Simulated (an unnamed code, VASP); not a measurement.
**One calculation of Eu, two programs**

File INCAR:

```
PREC = Accurate
ENCUT = 520
EDIFF = 1E-7
ISMEAR = 0
SIGMA = 0.2
LREAL = False
LASPH = True
NELM = 150
ALGO = Normal
ISIF = 2
LWAVE = False
LCHARG = False
ISPIN = 2
MAGMOM = 6.925
LORBIT = 11
LMAXMIX = 6
GGA = CA
NBANDS = 18
```

The input KPOINTS:

```
Automatic mesh
0
Gamma
  11 11 11
```

File POSCAR:

```
Eu
1.0
   -2.0544259245      2.0544259245      2.0544259245
    2.0544259245     -2.0544259245      2.0544259245
    2.0544259245      2.0544259245     -2.0544259245
Eu
1
Direct
    0.0000000000      0.0000000000      0.0000000000
```

Input for the unnamed code:

```yaml
crystal:
  lattice:
    - [-2.0544259245, 2.0544259245, 2.0544259245]
    - [2.0544259245, -2.0544259245, 2.0544259245]
    - [2.0544259245, 2.0544259245, -2.0544259245]
  atoms:
    - { symbol: Eu, position: [0.0, 0.0, 0.0], spin: 6.925 }
hamiltonian:
  xc: lda
  pseudopotentials:
    kind: paw
    paw:
      Eu: "pseudopotentials/Eu.paw"
basis:
  ecutwfc: 420
  fft_grid_basis: typed
kpoints:
  mp_grid: { grid: [11, 11, 11], shift: [0, 0, 0] }
magnetization:
  spin_polarized: true
scf:
  occupations: { method: gaussian, width: 0.2 }
  lower_state_search: "off"
output:
  stress: true
```

Alike in both runs: task single point; functional LDA; k mesh 11 × 11 × 11; occupations gaussian, width 0.2 eV; collinear spin.

```csv
,VASP,unnamed code
version,VASP 6.6.1,unnamed code
potentials or method,"VASP PAW PBE potentials, release 64 (Eu)","plane waves (420 eV) with PAW, scalar-relativistic"
plane-wave cutoff (eV),520,420
valence electrons in the cell,17,17
```

|  | VASP | unnamed code | unnamed code less VASP |
| --- | --- | --- | --- |
| pressure (GPa) | -0.3 | -0.1 | +0.28 |
| net moment per atom (μB) | 7.12 | 7.16 | +0.047 |
| size of the moment on the site where the two differ most (μB) | 6.63 | 6.92 | +0.291 |

VASP's potentials were made for PBE, not for LDA, and the unnamed code warns of the same on its side. LDA's correlation is that of Perdew and Zunger in VASP and of Perdew and Wang (1992) in the unnamed code. Site moments also hang on the region over which each program counts them.

Spin-orbit coupling is off throughout.

Run times:

- unnamed code: 3.6 s of wall time on 2 threads of an Arm Neoverse V1, started by `dft run input.yaml --threads 2 --pin off --max-ram 5120MiB --backend cpu --events-out ev --progress --plain --runs-dir out`.

Each run was timed once on a shared host, so it is rough. A time includes anything else that the run computed. The unnamed code was a development build.
